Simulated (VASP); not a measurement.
In2O3, 5 atoms in the cell. The structure is orthorhombic, space group F222 (No. 22). Conventional cell: a = 6.833 Å, b = 7.092 Å, c = 7.632 Å, α = 90.00°, β = 90.00°, γ = 90.00°. Within 3.6 Å of In (site symmetry 2) lie 10 O at 2.60 to 3.47 Å and 3 In at 2.64 to 3.54 Å. Within 2.2 Å of O (site symmetry 2) lie 1 O at 1.66 Å. O (site symmetry 222) has 2 O at 1.66 Å within 2.2 Å. The cell was generated, and may not be a known phase.

```yaml
Program: VASP 6.6.1
Task: single point
Functional: PBE
Potentials_or_basis: VASP PAW PBE potentials, release 64 (In_d, O)
Cutoff: 520 eV
k_mesh: 4 × 4 × 4
Occupations: gaussian, width 0.1 eV
Spin: collinear spin, ferromagnetic start
Starting_moments: "[0.0, 0.0, 1.0, 1.0, 1.0] μB"
Dipole_correction: no
Further_INCAR_settings: ALGO = Normal; EDIFF = 1e-07; NBANDS = 34
```

Potentials or basis: VASP PAW PBE potentials, release 64 (In_d, O).

Launch:

```console
$ cat potpaw_PBE.64/In_d/POTCAR potpaw_PBE.64/O/POTCAR > POTCAR
$ mpirun -np 1 vasp_std > vasp.out
```

Hardware: 1 thread of Intel(R) Xeon(R) Platinum 8488C (Sapphire Rapids), on a shared host.

Question: How long does it take, and how much memory?

Answer: Wall time 3.8 min on 1 thread of Intel(R) Xeon(R) Platinum 8488C (Sapphire Rapids) (shared host), peak memory 0.32 GiB. Counts: scf iterations 18, k points 18.
